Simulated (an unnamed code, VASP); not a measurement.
# Bi in VASP and in the unnamed code

Contents of INCAR:

```
PREC = Accurate ; ENCUT = 600
EDIFF = 1E-6 ; ISMEAR = -1
SIGMA = 0.05 ; LREAL = F
LASPH = T ; NELM = 60
ALGO = Normal ; ISIF = 3
LWAVE = F ; LCHARG = F
GGA = PE ; IBRION = 2
NSW = 100 ; EDIFFG = -0.005
```

File KPOINTS:

```
regular mesh
0
Gamma
  16 16 16
```

File POSCAR:

```
Bi
1.0
    0.0000000000      2.2133533911      2.2133533911
    2.2133533911      0.0000000000      2.2133533911
    2.2133533911      2.2133533911      0.0000000000
Bi
1
Direct
    0.0000000000      0.0000000000      0.0000000000
```

Input for the unnamed code:

```yaml
crystal:
  lattice:
    - [0.0, 2.2133533911, 2.2133533911]
    - [2.2133533911, 0.0, 2.2133533911]
    - [2.2133533911, 2.2133533911, 0.0]
  atoms:
    - { symbol: Bi, position: [0.0, 0.0, 0.0] }
kpoints:
  mp_grid: { grid: [16, 16, 16] }
scf:
  occupations: { method: fermi_dirac, width: 0.05 }
hamiltonian:
  xc: pbe
  pseudopotentials: { kind: paw }
output:
  forces: true
  stress: true
relax:
  f_tol: 0.005
  max_steps: 80
  cell: {}
```

Alike in both runs: task relaxation of cell and atoms; functional PBE; k mesh 16 × 16 × 16; occupations fermi-dirac, width 0.05 eV; no spin polarisation.

|  | VASP | unnamed code |
| --- | --- | --- |
| version | VASP 6.6.1 | unnamed code |
| potentials or method | VASP PAW PBE potentials, release 64 (Bi_d) | PAW with the unnamed code's default frozen-core files, scalar-relativistic |
| plane-wave cutoff (eV) | 600 | 420 |
| valence electrons in the cell | 15 | 15 |

VASP gave:

| Item | Value |
| --- | --- |
| relaxed volume (Å³/atom) | 31.76 |
| relaxed cell length with the largest relative difference (Å) | 3.555 |

**Question.** What did the unnamed code give for the same quantities?

**Answer.** Relaxed volume (Å³/atom): 31.80; relaxed cell length with the largest relative difference (Å): 3.556.

Spin-orbit coupling is off throughout. Noted on VASP's run: the volume moved by over 15 %.
